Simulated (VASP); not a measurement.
H2CI2:

```xyz
5
Lattice="0.0000 6.4774 2.5435 4.0603 0.0000 2.5435 4.0603 6.4774 0.0000" Properties=species:S:1:pos:R:3 pbc="T T T"
H     4.9570    6.4774    4.4786
H     3.1637    6.4774    4.4786
C     4.0603    6.4774    5.0804
I     4.0603    8.2616    1.1613
I     4.0603    4.6932    1.1613
```

* Program: VASP 6.6.1
* Task: relaxation of shape and atoms at fixed volume
* Functional: PBE
* Potentials or basis: VASP PAW PBE potentials, release 64 (H, C, I)
* Cutoff: 600 eV
* k mesh: 6 × 6 × 6
* Occupations: gaussian, width 0.02 eV
* Spin: no spin polarisation

At the start: pressure 0.9 GPa; volume 26.76 Å³/atom.

Question: Where does the relaxation end?

Answer: Over 11 steps the energy falls by 2.2 meV/atom; space group Fmm2 (No. 42, to 0.1 Å) before and after.

Step by step:
```csv
step,energy change (eV),largest force (eV/Å),pressure (GPa),volume (Å³)
1,0.0000,0.3980,0.93,133.79
2,-0.0069,0.4933,-0.08,133.79
3,-0.0088,0.2937,0.23,133.79
4,-0.0090,0.2477,-0.09,133.79
5,-0.0109,0.0229,0.05,133.79
6,-0.0109,0.0242,0.05,133.79
7,-0.0110,0.0212,0.04,133.79
8,-0.0110,0.0184,0.01,133.79
9,-0.0111,0.0388,0.05,133.79
10,-0.0111,0.0264,0.04,133.79
11,-0.0111,0.0038,0.06,133.79
```

Final structure:
```
H C I
1.0
     0.00000    6.49893    2.54438
     4.04554    0.00000    2.54438
     4.04554    6.49893    0.00000
H C I
2 1 2
Cartesian
  4.9520 6.4989 4.4703
  3.1391 6.4989 4.4703
  4.0455 6.4989 5.0784
  4.0455 8.2976 1.1733
  4.0455 4.7002 1.1733
```

Caveat: this functional lacks dispersion, which holds the molecules together, so the pressure and a relaxed volume are unreliable.

The PBE cell relaxation behind this (5 atoms in its input) needed 5.8 min on one MPI rank of Intel Xeon 6975P-C (Granite Rapids). Command: `mpirun -np 1 vasp_std > vasp.out`. The host was shared with other jobs, which can slow a run.
